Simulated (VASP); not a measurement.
Here is a VASP 6.6.1 calculation.

INCAR

```
SYSTEM = Pb
PREC     = Accurate       ! precision mode
ENCUT    = 520            ! plane-wave cutoff, eV
EDIFF    = 1E-6           ! SCF threshold, eV
ISMEAR   = -1             ! smearing method
SIGMA    = 0.05           ! smearing width, eV
LREAL    = .FALSE.        ! projectors in reciprocal space
LASPH    = .TRUE.         ! aspherical terms in the spheres
NELM     = 80             ! most SCF steps
ALGO     = Fast           ! electronic algorithm
ISIF     = 2              ! what is computed and relaxed
LWAVE    = .FALSE.        ! write WAVECAR
LCHARG   = .FALSE.        ! write CHGCAR
GGA      = PS             ! functional
NBANDS   = 21             ! bands
```

File KPOINTS:

```
Automatic mesh
0
G
  9 9 5
  0 0 0
```

The input POSCAR:

```
Pb
1.0
    3.0182128647     -1.7385724922      0.0000000000
    3.0182128647      1.7385724922      0.0000000000
   -2.1012644739      0.0000000000      6.0543160853
Pb
2
Direct
    0.9085084100      0.9085084100      0.7262922000
    0.0914915900      0.0914915900      0.2737078000
```

Potentials or basis: VASP PAW PBE potentials, release 64 (Pb_d).

Launch:

```sh
$ cat potpaw_PBE.64/Pb_d/POTCAR > POTCAR
$ mpirun -np 1 vasp_std > vasp.out
```

(1) Predict the pressure.

(2) Predict the band gap on the k mesh.

(3) What does it give for the largest force?

## Answers

(1) -1.0 GPa.

(2) zero (bands 14 and 15 overlap by 7.76 eV).

(3) 0.103 eV/Å.

Caveat: the PAW data sets were made with another functional, which shifts forces and pressure a little; spin-orbit coupling is left out, which moves the levels of the heavy elements.

Cost: the PBEsol single point behind this (2 atoms in its input) took 85 s of wall time on one MPI rank of Intel Xeon Platinum 8488C (Sapphire Rapids). The host was shared, so the time is rough.
